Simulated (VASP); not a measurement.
The system is BaF2.

```
Ba F
1.0
     6.71353    0.00000    0.00000
     0.00000    4.05261    0.00000
     0.00000    0.00000    7.97851
Ba F
4 8
Direct
  0.24916 0.75000 0.11679
  0.25084 0.25000 0.61679
  0.75084 0.25000 0.88321
  0.74916 0.75000 0.38321
  0.03041 0.25000 0.32959
  0.64232 0.25000 0.56931
  0.96959 0.75000 0.67041
  0.35768 0.75000 0.43069
  0.46959 0.75000 0.82959
  0.85768 0.75000 0.06931
  0.14232 0.25000 0.93069
  0.53041 0.25000 0.17041
```

Program: VASP 6.6.1. Alike in all runs: task electric field gradients; potentials or basis VASP PAW PBE potentials, release 64 (Ba_sv, F); no spin polarisation; cell as given; k mesh 3 × 5 × 3; cutoff (eV) 520; smearing fermi-dirac 0.02 eV.

Problem. Order these runs on this cell by their pressure, lowest first.
A. level revPBE
B. level PBE
C. level r2SCAN

Solution. C (0.1 GPa), B (2.1 GPa), A (4.6 GPa).

Caveats: the PAW data sets were made with another functional, which shifts forces and pressure a little (at least some runs); the cell stands under pressure (at least some runs).

Run times: 3 timed runs behind this (inputs of 12 atoms) took 4.2 to 13 min of wall time each, on one MPI rank of Intel Xeon Platinum 8375C (Ice Lake). Launch command: `mpirun -np 1 vasp_std > vasp.out`. The hosts were shared with other jobs, which can slow a run.
